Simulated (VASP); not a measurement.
Write the native input for VASP 6.6.1 that does the following.

* Task: single point
* Functional: PBE
* Potentials or basis: VASP PAW PBE potentials, release 64 (Zr_sv, O)
* Cutoff: 600 eV
* k mesh: 6 × 6 × 6
* Occupations: gaussian, width 0.05 eV
* Spin: no spin polarisation
* Dipole correction: no
* Further INCAR settings: ALGO = Normal; EDIFF = 1e-06; NBANDS = 33

The structure of ZrO2 lies in POSCAR:

```
ZrO2
1.0
    3.5961000000      0.0000000000      0.0000000000
    0.0000000000      3.5961000000      0.0000000000
    0.0000000000      0.0000000000      5.1770000000
Zr O
2 4
Direct
    0.0048507423     -0.0080570139     -0.0085977402
    0.5032915006      0.4902733499      0.5048340973
   -0.0015541881      0.5010520928      0.2042953977
   -0.0107545131      0.4980334570      0.7020271266
    0.5041757245      0.0091787720      0.2993818066
    0.4999907338      0.0095193422      0.7980593120
```

This cell differs from its parent crystal: atoms moved at random.

These files were run (other wordings do the same):

INCAR

```
ALGO = Normal ; EDIFF = 1E-6
ENCUT = 600 ; GGA = PE
GGA_COMPAT = False ; ISIF = 2
ISMEAR = 0 ; LASPH = True
LCHARG = False ; LREAL = False
LWAVE = False ; NBANDS = 33
NELM = 120 ; PREC = Accurate
SIGMA = 0.05
```

KPOINTS

```
k-points
0
Gamma
  6 6 6
```

Potentials or basis: VASP PAW PBE potentials, release 64 (Zr_sv, O).

Run with:

```console
$ cat potpaw_PBE.64/Zr_sv/POTCAR potpaw_PBE.64/O/POTCAR > POTCAR
$ mpirun -np 1 vasp_std > vasp.out
```

Results of the run:

```yaml
Pressure: 6.3 GPa
Largest_force: 1.518 eV/Å
Band_gap_on_the_k_mesh: 3.82 eV (least direct gap 3.92 eV)
```

Caveat: the cell differs from its parent crystal (atoms moved at random); the stress differs along the axes, from 3 to 9 GPa; forces of over 1 eV/Å act on the atoms, so gaps and moduli don't describe the material at rest.

It took 7.9 min on 1 thread of Oxide Virtual Turin-like Processor, with other jobs on the host, peak memory 0.32 GiB.
